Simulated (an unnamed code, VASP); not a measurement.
**Two plane-wave programs on K2Ge**

```xyz
3
Lattice="5.3325 0.0000 0.0000 0.0000 5.3325 0.0000 0.0000 0.0000 6.1618" Properties=species:S:1:pos:R:3 pbc="T T T"
K     2.6662    2.6662    3.0809
K     0.0000    0.0000    3.0809
Ge    0.0000    0.0000    0.0000
```

Alike in both runs: functional PBE; k mesh 10 × 10 × 8; occupations gaussian, width 0.1 eV; no spin polarisation.

The unnamed code relaxed the structure, and its values are those at the end. VASP's run is a single point on that final structure, the one shown.

|  | VASP | unnamed code |
| --- | --- | --- |
| version | VASP 6.6.1 | unnamed code |
| potentials or method | VASP PAW PBE potentials, release 64 (K_sv, Ge_d) | scalar-relativistic, plane waves, PAW |
| plane-wave cutoff (eV) | 620 | 420 |
| valence electrons in the cell | 32 | 32 |

|  | VASP | unnamed code | unnamed code less VASP |
| --- | --- | --- | --- |
| gap on the k mesh at the Fermi level (eV) | none | none | - |
| pressure (GPa) | 0.0 | 0.0 | 0.00 |

A gap of «none» marks a metal or a gap that the smearing closes.

Time and hardware:

|  | unnamed code | VASP |
| --- | --- | --- |
| wall time | 104 s | not given |
| run on | 1 thread | 4 cores (one MPI rank each) |
| processor | Arm Neoverse V1 | Intel Xeon 6975P-C (Granite Rapids) |
| launch command | `dft run input.yaml --threads 1 --pin off --max-ram 2560MiB --backend cpu --events-out ev --progress --plain --runs-dir out` | `mpirun -np 4 vasp_std > vasp.out` |

Each run was timed once on a host shared with other jobs, which can slow it. The unnamed code's time covers its whole relaxation, of 5 steps. The unnamed code was a development build. These times show the scale of the cost.
